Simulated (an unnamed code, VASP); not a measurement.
HfN in VASP and in the unnamed code

```
Hf N
1.0
     3.20308    0.00000    0.00000
     0.00000    3.20308    0.00000
     0.00000    0.00000    3.20308
Hf N
1 1
Direct
  0.00000 0.00000 0.00000
  0.50000 0.50000 0.50000
```

Alike in both runs: task relaxation of cell and atoms; functional PBE; k mesh 6 × 6 × 6; occupations gaussian, width 0.1 eV; no spin polarisation.

|  | VASP | unnamed code |
| --- | --- | --- |
| version | VASP 6.6.1 | unnamed code |
| potentials or method | VASP PAW PBE potentials, release 64 (Hf_pv, N), cutoff 600 eV | scalar-relativistic, plane waves, PAW |
| valence electrons in the cell | 15 | 31 |

|  | VASP | unnamed code | unnamed code less VASP |
| --- | --- | --- | --- |
| gap on the k mesh at the Fermi level, each at its own relaxed structure (eV) | none | none | - |
| relaxed volume (Å³/atom) | 11.18 | 11.30 | +0.127 |
| relaxed cell length with the largest relative difference (Å) | 2.817 | 2.828 | +0.0106 |

A gap of «none» marks a metal or a gap that the smearing closes. VASP's potentials hold 15 valence electrons a cell and the unnamed code's 31, so a difference there can come from the potentials and not from the codes.

Neither program's run includes spin-orbit coupling. Noted on VASP's run: the volume moved by over 15 %.

Run times:

|  | VASP | unnamed code |
| --- | --- | --- |
| wall time | not given | 7.7 s |
| run on | 1 core | 1 thread |
| processor | Intel Xeon Platinum 8488C (Sapphire Rapids) | Arm Neoverse V1 |
| launch command | `mpirun -np 1 vasp_std > vasp.out` | `dft run input.yaml --threads 1 --pin off --max-ram 2560MiB --backend cpu --events-out ev --progress --plain --runs-dir out` |

Each run was timed once on a shared host, so it is rough. The unnamed code's time covers its whole relaxation, of 8 steps. The unnamed code was a development build. These times show the scale of the cost.
